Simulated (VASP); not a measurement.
Set up this calculation in VASP 6.6.1, as the native input.

```
Task                   : relaxation of cell and atoms
Functional             : PBE
Potentials or basis    : VASP PAW PBE potentials, release 64 (Tl_d, Br)
Cutoff                 : 500 eV
k mesh                 : 6 × 6 × 6
Occupations            : gaussian, width 0.1 eV
Spin                   : no spin polarisation
Dipole correction      : no
Further INCAR settings : ALGO = Normal; EDIFF = 1e-07; IBRION = 2; EDIFFG = -0.01; NSW = 100; ISIF = 3
```

The structure of TlBr3 lies in POSCAR:

```
TlBr3
1.0
    6.1585801898      0.0000000000      0.0000000000
    0.0000000000      6.1585801898      0.0000000000
    0.0000000000      0.0000000000      6.1585801898
Tl Br
2 6
Direct
    0.0000000000      0.0000000000      0.0000000000
    0.5000000000      0.5000000000      0.5000000000
    0.0000000000      0.5000000000      0.2500000000
    0.0000000000      0.5000000000      0.7500000000
    0.2500000000      0.0000000000      0.5000000000
    0.7500000000      0.0000000000      0.5000000000
    0.5000000000      0.7500000000      0.0000000000
    0.5000000000      0.2500000000      0.0000000000
```

These files were run (other wordings do the same):

INCAR

```
SYSTEM = TlBr3
PREC = Accurate
ENCUT = 500
EDIFF = 1E-7
ISMEAR = 0
SIGMA = 0.1
LREAL = .FALSE.
LASPH = .TRUE.
NELM = 120
ALGO = Normal
ISIF = 3
LWAVE = .FALSE.
LCHARG = .FALSE.
GGA = PE
IBRION = 2
NSW = 100
EDIFFG = -0.01
GGA_COMPAT = .FALSE.
NELMIN = 4
```

KPOINTS

```
regular mesh
0
G
  6 6 6
  0 0 0
```

Potentials or basis: VASP PAW PBE potentials, release 64 (Tl_d, Br).

Command:

```bash
$ cat potpaw_PBE.64/Tl_d/POTCAR potpaw_PBE.64/Br/POTCAR > POTCAR
$ mpirun -np 1 vasp_std > vasp.out
```

It gave:

The pressure after relaxing is 0.0 GPa and the band gap on the k mesh is zero (band 34 reaches 2.65 eV, above the bottom of band 35 at 1.29 eV).

Caveat: the relaxation stopped at its first step, so nothing moved; spin-orbit coupling is left out, which moves the levels of the heavy elements.

Run time: 3.4 min on 1 thread of Intel(R) Xeon(R) Platinum 8488C (Sapphire Rapids), on a shared host, peak memory 0.41 GiB.
